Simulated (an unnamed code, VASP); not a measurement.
**Pt: VASP beside the unnamed code**

POSCAR

```
Pt
1.0
    2.7969947187      0.0000000000      0.0000000000
   -1.3984973594      2.4222685948      0.0000000000
    0.0000000000      0.0000000000      4.8551956265
Pt
2
Direct
    0.6666666667      0.3333333333      0.7500000000
    0.3333333333      0.6666666667      0.2500000000
```

Contents of INCAR.step1:

```
PREC = Accurate ; ENCUT = 630
ISMEAR = -1 ; SIGMA = 0.1
LREAL = False ; LASPH = True
NELM = 120 ; NBANDS = 25
GGA = PE ; ALGO = Normal
EDIFF = 1E-5 ; LWAVE = True
LCHARG = False ; GGA_COMPAT = False
```

File INCAR.step2:

```
PREC = Accurate ; ENCUT = 630
EDIFF = 1E-6 ; ISMEAR = -1
SIGMA = 0.1 ; LREAL = False
LASPH = True ; NELM = 120
ALGO = Normal ; ISIF = 2
LWAVE = False ; LCHARG = False
METAGGA = R2SCAN ; LMIXTAU = True
NBANDS = 25 ; ISTART = 1
GGA_COMPAT = False
```

File KPOINTS:

```
regular mesh
0
Gamma
  12 12 6
```

Input for the unnamed code:

```yaml
crystal:
  lattice:
    - [2.7969947187066335, 0.0, 0.0]
    - [-1.3984973593533168, 2.4222685947691067, 0.0]
    - [0.0, 0.0, 4.855195626466401]
  atoms:
    - { symbol: Pt, position: [0.6666666666666666, 0.3333333333333333, 0.75] }
    - { symbol: Pt, position: [0.3333333333333333, 0.6666666666666666, 0.25] }
basis:
  ecutwfc: 600.0
kpoints:
  mp_grid:
    grid: [12, 12, 6]
hamiltonian:
  xc: r2scan
scf:
  occupations:
    method: fermi_dirac
    width: 0.1
output:
  stress: true
```

Alike in both runs: task single point; functional r2SCAN; k mesh 12 × 12 × 6; occupations fermi-dirac, width 0.1 eV; no spin polarisation.

|  | VASP | unnamed code |
| --- | --- | --- |
| version | VASP 6.6.1 | unnamed code |
| potentials or method | VASP PAW PBE potentials, release 64 (Pt_sv_GW), cutoff 630 eV | plane waves, PAW |
| valence electrons in the cell | 36 | 36 |

|  | VASP | unnamed code | unnamed code less VASP |
| --- | --- | --- | --- |
| pressure (GPa) | -14.8 | -14.2 | +0.63 |
| traceless stress, the component that is largest in VASP (GPa) | 1.17 | 1.16 | -0.011 |

VASP's potentials were made for PBE, not for r2SCAN.

Neither program's run includes spin-orbit coupling.

Run times:

- unnamed code: 11 s of wall time on 1 thread of an Arm Neoverse N1.

Each time is that of a single run on a shared host, so it is rough. A time includes anything else that the run computed. The unnamed code was a development build.
